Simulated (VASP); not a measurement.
Wanted: the native input for a VASP 6.6.1 run.

```
Task                   : single point
Functional             : PBEsol
Potentials or basis    : VASP PAW PBE potentials, release 64 (Al, Si)
Cutoff                 : 400 eV
k mesh                 : 3 × 3 × 3
Occupations            : methfessel-paxton, width 0.1 eV
Spin                   : no spin polarisation
Dipole correction      : no
Further INCAR settings : ALGO = Normal; EDIFF = 1e-06; NBANDS = 40
```

The structure of Al16Si (a cell with a defect) lies in POSCAR:

```
Al16Si
1.0
   -4.0389296000      4.0389296000      4.0389296000
    4.0389296000     -4.0389296000      4.0389296000
    4.0389296000      4.0389296000     -4.0389296000
Al Si
16 1
Direct
    0.0139532800      0.0131624700      0.0133212500
    0.0015796800      0.2542883400      0.7693630800
   -0.0111041000      0.5001176600      0.5003833900
    0.0002356600      0.7533082400      0.2685068400
    0.2322251000     -0.0148160300      0.7323112100
    0.1706580200      0.2079305300      0.5005388900
    0.2462211200      0.5277412300      0.2452706500
    0.2693400000      0.7537133900     -0.0003409800
    0.5010122700      0.0317129300      0.5004122300
    0.5015389700      0.2088734300      0.1705533000
    0.5009539500      0.5001121000     -0.0122767100
    0.5015081500      0.7827163900      0.7556570400
    0.7327235200     -0.0148479700      0.2315084500
    0.7701040900      0.2545088300      0.0010109000
    0.8310986200      0.5390335100      0.8301553800
    0.7562292100      0.7821925700      0.5005933700
    0.5001999000      0.4339581700      0.5000896000
```

The input as run:

INCAR

```
SYSTEM = Al16Si
PREC = Accurate ; ENCUT = 400
EDIFF = 1E-6 ; ISMEAR = 1
SIGMA = 0.1 ; LREAL = .False.
LASPH = .True. ; NELM = 120
ALGO = Normal ; ISIF = 2
LWAVE = .False. ; LCHARG = .False.
GGA = PS ; NBANDS = 40
GGA_COMPAT = .False.
```

KPOINTS

```
Automatic mesh
0
Gamma
  3 3 3
  0 0 0
```

Potentials or basis: VASP PAW PBE potentials, release 64 (Al, Si).

Launch:

```sh
$ cat potpaw_PBE.64/Al/POTCAR potpaw_PBE.64/Si/POTCAR > POTCAR
$ mpirun -np 1 vasp_std > vasp.out
```

It gave:

The pressure is 8.7 GPa and the largest force is 0.015 eV/Å. The band gap on the k mesh is zero (bands 26 and 27 overlap by 1.27 eV).

Caveat: the k points lie up to 0.37 Å⁻¹ apart, too coarse for converged energies and pressures of a metal; the PAW data sets were made with another functional, which shifts forces and pressure a little.

Run time: 3.3 min on 1 thread of Intel Xeon 8259CL, with other jobs on the host, peak memory 0.34 GiB.
